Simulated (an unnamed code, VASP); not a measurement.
## One calculation of Ca4AlO, two programs

```
CELL_PARAMETERS angstrom
0.00000 3.94297 3.94297
3.94297 0.00000 3.94297
3.94297 3.94297 0.00000
ATOMIC_POSITIONS crystal
Ca 0.87565 0.37478 0.37478
Ca 0.37478 0.37478 0.87565
Ca 0.37478 0.37478 0.37478
Ca 0.37478 0.87565 0.37478
Al 0.75000 0.75000 0.75000
O 0.00000 0.00000 0.00000
```

Change from the starting cell: species swapped into the TbMgCo4 type (F-43m, No. 216).

Alike in both runs: task relaxation of cell and atoms; functional PBE; k mesh 4 × 4 × 4; occupations gaussian, width 0.1 eV; no spin polarisation.

|  | VASP | unnamed code |
| --- | --- | --- |
| version | VASP 6.6.1 | unnamed code |
| potentials or method | VASP PAW PBE potentials, release 64 (Ca_sv, Al, O), cutoff 600 eV | scalar-relativistic, plane waves, PAW |
| valence electrons in the cell | 49 | 49 |

```tsv
	VASP	unnamed code	unnamed code less VASP
gap on the k mesh at the Fermi level, each at its own relaxed structure (eV)	none	none	-
relaxed volume (Å³/atom)	31.11	31.29	+0.186
relaxed cell length with the largest relative difference (Å)	6.415	6.427	+0.0127
```

A gap of «none» marks a metal or a gap that the smearing closes.

Noted on VASP's run: the volume moved by over 15 %.

Time and hardware:

|  | VASP | unnamed code |
| --- | --- | --- |
| wall time | not given | 52 s |
| run on | 1 core | 1 thread |
| processor | AMD EPYC 7R43 (Zen 3) | Intel Xeon at 2.5 GHz (Skylake/Cascade Lake) |
| launch command | `mpirun -np 1 vasp_std > vasp.out` | `dft run input.yaml --threads 1 --pin off --max-ram 2560MiB --backend cpu --events-out ev --progress --plain --runs-dir out` |

Each run was timed once on a shared host, so it is rough. The unnamed code's time covers its whole relaxation, of 8 steps. The unnamed code was a development build. These times show the scale of the cost.
